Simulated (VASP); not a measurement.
Nb:

```xyz
1
Lattice="0.0000 2.0604 2.0604 2.0604 0.0000 2.0604 2.0604 2.0604 0.0000" Properties=species:S:1:pos:R:3 pbc="T T T"
Nb    0.0000    0.0000    0.0000
```

This isn't the form of Nb at room conditions, which is bcc.

```yaml
Program: VASP 6.6.1
Task: relaxation of cell and atoms
Functional: PBEsol
Potentials_or_basis: VASP PAW PBE potentials, release 64 (Nb_sv)
Cutoff: 500 eV
k_mesh: 17 × 17 × 17
Occupations: fermi-dirac, width 0.05 eV
Spin: no spin polarisation
```

At the start: pressure 6.3 GPa; volume 17.49 Å³/atom.

Problem. How do energy, volume and symmetry change on relaxing?

Solution. Over 4 steps the energy falls by 11.5 meV/atom and the volume is 18.09 Å³/atom (+3.4 %); space group Fm-3m (No. 225, to 0.1 Å) before and after.

Step by step:
```csv
step,energy change (eV),largest force (eV/Å),pressure (GPa),volume (Å³)
1,0.0000,0.0000,6.33,17.49
2,0.0285,0.0000,-10.10,19.30
3,-0.0115,0.0000,-0.12,18.11
4,-0.0115,0.0000,0.01,18.09
```

Final structure:
```
Nb
1.0
     0.00000    2.08368    2.08368
     2.08368    0.00000    2.08368
     2.08368    2.08368    0.00000
Nb
1
Direct
  0.00000 0.00000 0.00000
```

Caveat: the PAW data sets were made with another functional, which shifts forces and pressure a little.

Cost: the PBEsol cell relaxation behind this took 2.1 min (wall time) on one MPI rank of Intel Xeon (Emerald Rapids). The command was `mpirun -np 1 vasp_std > vasp.out`. The host was shared with other jobs.
